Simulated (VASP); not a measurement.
# CoSi16 (a cell with a defect): single point with LDA

The system is CoSi16 (a cell with a defect).

```xyz
17
Lattice="0.0000 5.4019 -5.4019 5.4019 5.4019 0.0000 5.4019 0.0000 -5.4019" Properties=species:S:1:pos:R:3 pbc="T T T"
Si    1.3842    1.3922   -1.3308
Si    4.0369    4.0471   -1.3300
Si    1.3909    4.0397   -3.9804
Si    4.0117    6.8259   -3.9524
Si    4.1503    1.2788   -4.0936
Si    6.7573    4.0717   -4.0386
Si    4.0897    4.0775   -6.7014
Si    6.7559    6.7400   -6.7058
Si    5.4221    5.4069   -2.7153
Si    2.8018    2.6268   -2.7401
Si    5.4223    8.0616   -5.3679
Si    2.7713    5.4124   -5.3621
Si    8.1149    5.3817   -5.3969
Si    5.4490    2.7140   -5.3987
Si    8.0615    8.1739   -8.0051
Si    5.4537    5.3753   -8.0646
Co    0.7023   -0.6743   -0.6461
```

```yaml
Program: VASP 6.6.1
Task: single point
Functional: LDA
Potentials_or_basis: VASP PAW LDA potentials, release 64 (Si, Co)
Cutoff: 520 eV
k_mesh: 3 × 3 × 3
Occupations: gaussian, width 0.02 eV
Spin: collinear spin, ferromagnetic start
Starting_moments: "[0.0, 0.0, 0.0, 0.0, 0.0, 0.0, 0.0, 0.0, 0.0, 0.0, 0.0, 0.0, 0.0, 0.0, 0.0, 0.0, 0.67] μB"
```

| Item | Value |
| --- | --- |
| Pressure | 0.9 GPa |
| Largest force | 0.041 eV/Å |
| Net moment | 0.26 μB per cell |
| Site moments | Si +0.01, +0.00 (each value once); Co +0.10 μB |
| Valence electrons inside the program's atomic spheres | Si 1.71, 1.69, 1.73 (each value once); Co 8.68 |

Forces in eV/Å, atoms in the order of the input:
```
Si   0.010  0.016 -0.001
Si  -0.036 -0.011 -0.016
Si   0.007  0.001  0.002
Si   0.009 -0.002 -0.002
Si  -0.006  0.001 -0.001
Si  -0.008  0.010  0.005
Si   0.000  0.000  0.007
Si  -0.004  0.000  0.014
Si  -0.013  0.011 -0.038
Si   0.001  0.001  0.010
Si   0.002 -0.019  0.010
Si   0.004 -0.001  0.008
Si   0.009 -0.009 -0.007
Si   0.010 -0.004 -0.002
Si  -0.002 -0.001 -0.008
Si   0.003  0.003 -0.002
Co   0.015  0.004  0.020
```

Stress tensor (GPa, compression positive):
```
 0.91 -1.14 -1.16
-1.14  0.95  1.14
-1.16  1.14  0.90
```

Levels at points of the mesh, in eV from the Fermi level:
Spin up:
```
           k point  band 35  band 36  band 37  band 38  band 39  band 40
(0.00, 0.00, 0.00)    -0.22    -0.16     0.07     0.08     0.17     0.30
```
Spin down:
| k point | band 34 | band 35 | band 36 | band 37 | band 38 | band 39 |
| --- | --- | --- | --- | --- | --- | --- |
| (0.00, 0.00, 0.00) | -0.77 | -0.21 | -0.16 | 0.10 | 0.10 | 0.19 |

Wall time 27 min on 1 thread of AMD EPYC (Zen 3) (shared host), peak memory 0.55 GiB.
